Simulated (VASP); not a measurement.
A run of VASP 6.6.1:

Contents of INCAR:

```
SYSTEM = SiGe3
PREC = Accurate
ENCUT = 520
EDIFF = 1E-8
ISMEAR = 0
SIGMA = 0.01
LREAL = .False.
LASPH = .True.
NELM = 100
ALGO = Normal
ISIF = 2
LWAVE = .False.
LCHARG = .False.
METAGGA = R2SCAN
LMIXTAU = .True.
LCALCEPS = .True.
KPAR = 4
```

The input KPOINTS:

```
regular mesh
0
Gamma
  6 6 4
  0 0 0
```

POSCAR

```
SiGe3
1.0
    3.9699077038      0.0000000000      0.0000000000
    0.0000000000      3.9699077038      0.0000000000
    0.0000000000      0.0000000000      5.5939547077
Si Ge
1 3
Direct
    0.0000000000      0.0000000000      0.0000000000
    0.0000000000      0.5000000000      0.2442925744
    0.5000000000      0.5000000000      0.5000000000
    0.5000000000      0.0000000000      0.7557074256
```

Potentials or basis: VASP PAW PBE potentials, release 64 (Si, Ge_d).

Launch:

```console
$ cat potpaw_PBE.64/Si/POTCAR potpaw_PBE.64/Ge_d/POTCAR > POTCAR
$ mpirun -np 4 vasp_std > vasp.out
```

Hardware: 4 MPI ranks on Intel(R) Xeon(R) Platinum 8488C (Sapphire Rapids), on a shared host.

Q: Estimate the wall time of this run.

A: Wall time 33 min on 4 MPI ranks on Intel(R) Xeon(R) Platinum 8488C (Sapphire Rapids), on a shared host, peak memory 0.62 GiB a rank. Counts: scf iterations 148, k points 30.
